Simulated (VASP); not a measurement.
## CsSiI3: single point with LDA

Crystal: CsSiI3.

```
Cs Si I
1.0
     4.10965    2.37271    3.93332
    -4.10965    2.37271    3.93332
     0.00000   -4.74541    3.93332
Cs Si I
1 1 3
Direct
  0.00101 0.00101 0.00101
  0.46267 0.46267 0.46267
  0.50188 0.50188 0.02938
  0.50188 0.02938 0.50188
  0.02938 0.50188 0.50188
```

This cell differs from its parent crystal: ratio of the length along z to the lengths across it x 1.1, volume and fractional coordinates fixed.

```json
{"Program": "VASP 6.6.1", "Task": "single point", "Functional": "LDA", "Potentials or basis": "VASP PAW LDA potentials, release 64 (Cs_sv, Si, I)", "Cutoff": "520 eV", "k mesh": "6 × 6 × 6", "Occupations": "gaussian, width 0.05 eV", "Spin": "no spin polarisation"}
```

```json
{
  "Pressure": "-1.5 GPa",
  "Largest force": "0.189 eV/Å",
  "Band gap on the k mesh": "1.00 eV"
}
```

Forces on the atoms (eV/Å):
```
Cs   0.000  0.000 -0.020
Si   0.000  0.000 -0.113
I    0.000  0.184  0.044
I    0.159 -0.092  0.044
I   -0.159 -0.092  0.044
```

Stress tensor (GPa, compression positive):
```
-1.17  0.00  0.00
 0.00 -1.17  0.00
 0.00  0.00 -2.10
```

Levels at points of the mesh, in eV from the valence-band top:
```csv
k point,band 14,band 15,band 16,band 17,band 18,band 19,band 20,band 21
"(0.00, 0.00, 0.00)",-1.95,-1.73,-1.63,-1.63,2.19,3.02,3.02,3.06
"(0.50, 0.00, 0.00)",-2.26,-2.10,-1.72,-1.27,1.73,3.30,3.85,4.00
"(0.50, 0.50, 0.00)",-2.22,-2.14,-1.37,-0.62,1.37,1.61,3.82,4.34
"(0.50, 0.50, 0.50)",-1.40,-1.33,-1.33,0.00,1.00,1.22,1.22,3.13
```

It took 88 s on 1 thread of AMD EPYC 9R45 96-Core Processor (Zen 5) (shared host), peak memory 0.34 GiB.

Caveat: spin-orbit coupling is left out, which moves the levels of the heavy elements. A k mesh can miss the band edges.
